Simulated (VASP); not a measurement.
Wanted: the native input for a VASP 6.6.1 run.

* Task: single point
* Functional: PBEsol
* Potentials or basis: VASP PAW PBE potentials, release 64 (Te, As)
* Cutoff: 500 eV
* k mesh: 4 × 4 × 4
* Occupations: gaussian, width 0.1 eV
* Spin: no spin polarisation
* Dipole correction: no
* Further INCAR settings: ALGO = Normal; EDIFF = 1e-06; NBANDS = 25

The structure of TeAs2 lies in POSCAR:

```
TeAs2
1.0
   -3.5564540000      3.5564540000      2.9405160000
    3.5564540000     -3.5564540000      2.9405160000
    3.5564540000      3.5564540000     -2.9405160000
Te As
2 4
Direct
    0.7500000000      0.2500000000      0.5000000000
    0.0000000000      0.0000000000      0.0000000000
    0.3750000000      0.6250000000      0.2500000000
    0.3750000000      0.1250000000      0.7500000000
    0.3750000000      0.6250000000      0.7500000000
    0.8750000000      0.6250000000      0.2500000000
```

These files were run (other wordings do the same):

INCAR

```
SYSTEM = TeAs2
PREC = Accurate
ENCUT = 500
EDIFF = 1E-6
ISMEAR = 0
SIGMA = 0.1
LREAL = .False.
LASPH = .True.
NELM = 120
ALGO = Normal
ISIF = 2
LWAVE = .False.
LCHARG = .False.
GGA = PS
NBANDS = 25
GGA_COMPAT = .False.
```

KPOINTS

```
regular mesh
0
Gamma
  4 4 4
  0 0 0
```

Potentials or basis: VASP PAW PBE potentials, release 64 (Te, As).

Command:

```bash
$ cat potpaw_PBE.64/Te/POTCAR potpaw_PBE.64/As/POTCAR > POTCAR
$ mpirun -np 1 vasp_std > vasp.out
```

It gave:

```yaml
Pressure: -4.4 GPa
Band_gap_on_the_k_mesh: zero (bands 16 and 17 overlap by 0.50 eV)
```

Caveat: the cell stands under tension; the PAW data sets were made with another functional, which shifts forces and pressure a little; spin-orbit coupling is left out, which moves the levels of the heavy elements.

It took 36 s on 1 thread of Intel Xeon 8481C (shared host), peak memory 0.26 GiB.
